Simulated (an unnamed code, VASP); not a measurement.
**Gd in VASP and in the unnamed code**

```
CELL_PARAMETERS angstrom
3.63600 0.00000 0.00000
-1.81800 3.14887 0.00000
0.00000 0.00000 5.78260
ATOMIC_POSITIONS crystal
Gd 0.33333 0.66667 0.25000
Gd 0.66667 0.33333 0.75000
```

Alike in both runs: task single point; functional PBE; k mesh 6 × 6 × 4; occupations gaussian, width 0.1 eV; collinear spin; Hubbard terms Gd f U = 4.0 eV.

```csv
,VASP,unnamed code
version,VASP 6.6.1,unnamed code
potentials or method,"VASP PAW PBE potentials, release 64 (Gd)","scalar-relativistic, plane waves, PAW"
plane-wave cutoff (eV),520,420
valence electrons in the cell,36,36
```

```tsv
	VASP	unnamed code	unnamed code less VASP
gap on the k mesh at the Fermi level (eV)	none	none	-
pressure (GPa)	1.5	0.6	-0.95
traceless stress, the component that is largest in VASP (GPa)	0.38	0.43	+0.050
net moment per atom (μB)	7.79	7.80	+0.003
size of the moment on the site where the two differ most (μB)	7.11	7.49	+0.379
```

Site moments also hang on the region over which each program counts them. The programs project onto different local orbitals, so the same U acts differently, and such runs can settle in different states. A gap of «none» marks a metal or a gap that the smearing closes. The unnamed code's warnings: filled band counts differ across k points.

Spin-orbit coupling is off throughout.

Time and hardware:

|  | VASP | unnamed code |
| --- | --- | --- |
| wall time | not given | 3.8 s |
| run on | 1 core | 2 threads |
| processor | Intel Xeon Platinum 8259CL (Skylake/Cascade Lake) | Arm Neoverse V2 |
| launch command | `mpirun -np 1 vasp_std > vasp.out` | `dft run input.yaml --threads 2 --pin off --max-ram 5120MiB --backend cpu --events-out ev --progress --plain --runs-dir out` |

Each run was timed once on a host shared with other jobs, which can slow it. A time includes anything else that the run computed. The unnamed code was a development build. These times show the scale of the cost.
